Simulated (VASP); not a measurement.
Here is a VASP 6.6.1 calculation.

File POSCAR:

```
Hf
1.0
    4.9623295440      0.0000000000      0.0000000000
   -2.4811647720      4.2975034470      0.0000000000
    0.0000000000      0.0000000000      3.0862322500
Hf
3
Direct
    0.6666666700      0.3333333300      0.5000000000
    0.3333333300      0.6666666700      0.5000000000
    0.0000000000      0.0000000000      0.0000000000
```

The input INCAR.step1:

```
SYSTEM = Hf
PREC = Accurate
ENCUT = 600
ISMEAR = 0
SIGMA = 0.1
LREAL = .FALSE.
LASPH = .TRUE.
NELM = 100
GGA = PE
ALGO = Normal
EDIFF = 1E-4
LWAVE = .TRUE.
LCHARG = .FALSE.
KPAR = 4
```

INCAR.step2

```
SYSTEM = Hf
PREC = Accurate
ENCUT = 600
EDIFF = 1E-7
ISMEAR = 0
SIGMA = 0.1
LREAL = .FALSE.
LASPH = .TRUE.
NELM = 100
ALGO = Normal
ISIF = 3
LWAVE = .FALSE.
LCHARG = .FALSE.
METAGGA = R2SCAN
LMIXTAU = .TRUE.
IBRION = 2
NSW = 100
EDIFFG = -0.005
ISTART = 1
KPAR = 4
```

KPOINTS

```
Automatic mesh
0
G
  12 12 14
  0 0 0
```

Potentials or basis: VASP PAW PBE potentials, release 64 (Hf_pv).

Command:

```sh
$ cat potpaw_PBE.64/Hf_pv/POTCAR > POTCAR
$ cp INCAR.step1 INCAR
$ mpirun -np 4 vasp_std > vasp.out
$ cp INCAR.step2 INCAR
$ mpirun -np 4 vasp_std > vasp.out
```

Q: Estimate the relaxed volume.

A: 21.95 Å³/atom.

Q: What does it give for the space group after relaxing (to 0.1 Å)?

A: P6/mmm (No. 191).

Final structure:
```
Hf
1.0
     4.96520    0.00000    0.00000
    -2.48260    4.29999    0.00000
     0.00000    0.00000    3.08419
Hf
3
Direct
  0.66667 0.33333 0.50000
  0.33333 0.66667 0.50000
  0.00000 0.00000 0.00000
```

Caveat: the PAW data sets were made with another functional, which shifts forces and pressure a little.

Time and hardware: the r2SCAN cell relaxation behind this (3 atoms in its input) took 15 min of wall time on 4 MPI ranks of virtual AMD Turin. The host was shared with other jobs, which can slow a run.
